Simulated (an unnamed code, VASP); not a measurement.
BeS: VASP beside the unnamed code

The input POSCAR:

```
BeS
1.0
    0.0000000000      2.4250000000      2.4250000000
    2.4250000000      0.0000000000      2.4250000000
    2.4250000000      2.4250000000      0.0000000000
S Be
1 1
Direct
    0.7500000000      0.7500000000      0.7500000000
    0.0000000000      0.0000000000      0.0000000000
```

Contents of INCAR.step1:

```
SYSTEM = BeS
ALGO     = Normal         ! electronic algorithm
EDIFF    = 1E-5           ! SCF threshold, eV
ENCUT    = 520            ! plane-wave cutoff, eV
GGA      = PE             ! functional
ISIF     = 2              ! what is computed and relaxed
ISMEAR   = -1             ! smearing method
LASPH    = .TRUE.         ! aspherical terms in the spheres
LCHARG   = .FALSE.        ! write CHGCAR
LREAL    = .FALSE.        ! projectors in reciprocal space
LWAVE    = .TRUE.         ! write WAVECAR
NBANDS   = 11             ! bands
NELM     = 60             ! most SCF steps
PREC     = Accurate       ! precision mode
SIGMA    = 0.05           ! smearing width, eV
```

File INCAR.step2:

```
SYSTEM = BeS
ALGO     = Normal         ! electronic algorithm
EDIFF    = 1E-6           ! SCF threshold, eV
ENCUT    = 520            ! plane-wave cutoff, eV
GGA      = PE             ! functional
HFSCREEN = 0.2079         ! screening, 1/A
ISIF     = 2              ! what is computed and relaxed
ISMEAR   = -1             ! smearing method
ISTART   = 1            
LASPH    = .TRUE.         ! aspherical terms in the spheres
LCHARG   = .FALSE.        ! write CHGCAR
LHFCALC  = .TRUE.         ! exact exchange
LREAL    = .FALSE.        ! projectors in reciprocal space
LWAVE    = .FALSE.        ! write WAVECAR
NBANDS   = 11             ! bands
NELM     = 60             ! most SCF steps
PREC     = Accurate       ! precision mode
PRECFOCK = Normal       
SIGMA    = 0.05           ! smearing width, eV
```

The input KPOINTS:

```
k-points
0
G
  5 5 5
  0 0 0
```

input

```
crystal:
  lattice:
    - [0.0, 2.425, 2.425]
    - [2.425, 0.0, 2.425]
    - [2.425, 2.425, 0.0]
  atoms:
    - { symbol: S, position: [0.75, 0.75, 0.75] }
    - { symbol: Be, position: [0.0, 0.0, 0.0] }
hamiltonian:
  xc: hse06
  pseudopotentials: { kind: paw }
kpoints:
  mp_grid: { grid: [5, 5, 5] }
  band_path:
    path:
      - [[0.0, 0.0, 0.0], [0.5, 0.0, 0.5], [0.5, 0.25, 0.75], [0.375, 0.375, 0.75], [0.0, 0.0, 0.0], [0.5, 0.5, 0.5], [0.625, 0.25, 0.625], [0.5, 0.25, 0.75], [0.5, 0.5, 0.5], [0.375, 0.375, 0.75]]
      - [[0.625, 0.25, 0.625], [0.5, 0.0, 0.5]]
    npoints: 4
scf:
  occupations: { method: fermi_dirac, width: 0.05 }
  n_extra_bands: 6
output:
  forces: true
  stress: true
  eigenvalues: true
  fatbands: false
```

Alike in both runs: functional HSE06; k mesh 5 × 5 × 5; occupations fermi-dirac, width 0.05 eV; no spin polarisation.

```csv
,VASP,unnamed code
version,VASP 6.6.1,unnamed code
potentials or method,"VASP PAW PBE potentials, release 64 (S, Be)",unnamed-code PAW
plane-wave cutoff (eV),520,420
valence electrons in the cell,8,8
task,single point,band structure
```

|  | VASP | unnamed code | unnamed code less VASP |
| --- | --- | --- | --- |
| gap on the k mesh at the Fermi level (eV) | 4.37 | 4.38 | +0.009 |
| pressure (GPa) | 0.2 | 0.3 | +0.15 |

The k mesh is coarse, so the values compare programs but aren't converged.

How long it took:

|  | VASP | unnamed code |
| --- | --- | --- |
| wall time | not given | 21 s |
| run on | 1 core | 2 threads |
| processor | AMD EPYC 7R13 (Zen 3) | AMD EPYC 7R13 (Zen 3) |
| GPUs | none | 1 NVIDIA H100 GPU |
| launch command | `mpirun -np 1 vasp_std > vasp.out` | not recorded |

Each run was timed once on a host shared with other jobs, which can slow it. A run may also have computed things that aren't shown. The unnamed code was a development build.
